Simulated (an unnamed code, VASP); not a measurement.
One calculation of C, two programs

INCAR

```
PREC     = Accurate       # precision mode
ENCUT    = 520            # plane-wave cutoff, eV
EDIFF    = 1E-7           # SCF threshold, eV
ISMEAR   = 0              # smearing method
SIGMA    = 0.05           # smearing width, eV
LREAL    = F              # projectors in reciprocal space
LASPH    = T              # aspherical terms in the spheres
NELM     = 60             # most SCF steps
ALGO     = Normal         # electronic algorithm
ISIF     = 2              # what is computed and relaxed
LWAVE    = F              # write WAVECAR
LCHARG   = T              # write CHGCAR
GGA      = PE             # functional
IVDW     = 12             # dispersion correction
LELF     = T              # ELF
LVHAR    = T            
NBANDS   = 11             # bands
```

File KPOINTS:

```
Automatic mesh
0
Gamma
  15 15 15
```

File POSCAR:

```
C
1.0
    1.2324809262      0.7115731945      3.3609366220
   -1.2324809262      0.7115731945      3.3609366220
    0.0000000000     -1.4231463891      3.3609366220
C
2
Direct
    0.1501469571      0.1501469571      0.1712270092
    0.8498530429      0.8498530429      0.8287729908
```

Input for the unnamed code:

```yaml
crystal:
  lattice:
    - [1.2324809262, 0.7115731945, 3.360936622]
    - [-1.2324809262, 0.7115731945, 3.360936622]
    - [0.0, -1.4231463891, 3.360936622]
  atoms:
    - { symbol: C, position: [0.1501469571, 0.1501469571, 0.1712270092] }
    - { symbol: C, position: [0.8498530429, 0.8498530429, 0.8287729908] }
basis:
  ecutwfc: 520.0
kpoints:
  mp_grid: { grid: [15, 15, 15] }
hamiltonian:
  xc: pbe
  pseudopotentials: { kind: paw, paw: { folder: soft_1 } }
  dispersion: d3bj
scf:
  occupations: { method: gaussian, width: 0.05 }
output:
  forces: true
  stress: true
  eigenvalues: true
```

Change from the starting cell: mode 4 frozen in at -0.095 Å and mode 6 at -0.030 Å (largest displacements).

Alike in both runs: task single point; functional PBE; dispersion D3(BJ); k mesh 15 × 15 × 15; occupations gaussian, width 0.05 eV; no spin polarisation.

```csv
,VASP,unnamed code
version,VASP 6.6.1,unnamed code
potentials or method,"VASP PAW PBE potentials, release 64 (C)","scalar-relativistic, plane waves, PAW"
plane-wave cutoff (eV),520,520
valence electrons in the cell,8,8
```

VASP gave:

| Quantity | Value |
| --- | --- |
| gap on the k mesh at the Fermi level (eV) | 0.19 |
| least direct gap on the mesh (eV) | 0.23 |
| pressure (GPa) | -0.1 |
| traceless stress, the component that is largest in VASP (GPa) | 8.74 |
| rms of the force components (eV/Å) | 2.572 |

Task: Estimate the unnamed code's values.

Result: gap on the k mesh at the Fermi level (eV): 0.19; least direct gap on the mesh (eV): 0.23; pressure (GPa): -0.5; traceless stress, the component that is largest in VASP (GPa): 8.39; rms of the force components (eV/Å): 2.574.

Atom by atom the forces differ by 0.008 eV/Å (rms over components).

Time and hardware:

- unnamed code: 4.6 s of wall time on 1 thread of an AMD EPYC 9R45 (Zen 5), started by `dft run input.yaml --threads 1 --pin off --max-ram 2048MiB --backend cpu --events-out ev --progress --plain --runs-dir out`.

Each run was timed once on a host shared with other jobs, which can slow it. A run may also have computed things that aren't shown. The unnamed code was a development build. These times show the scale of the cost.
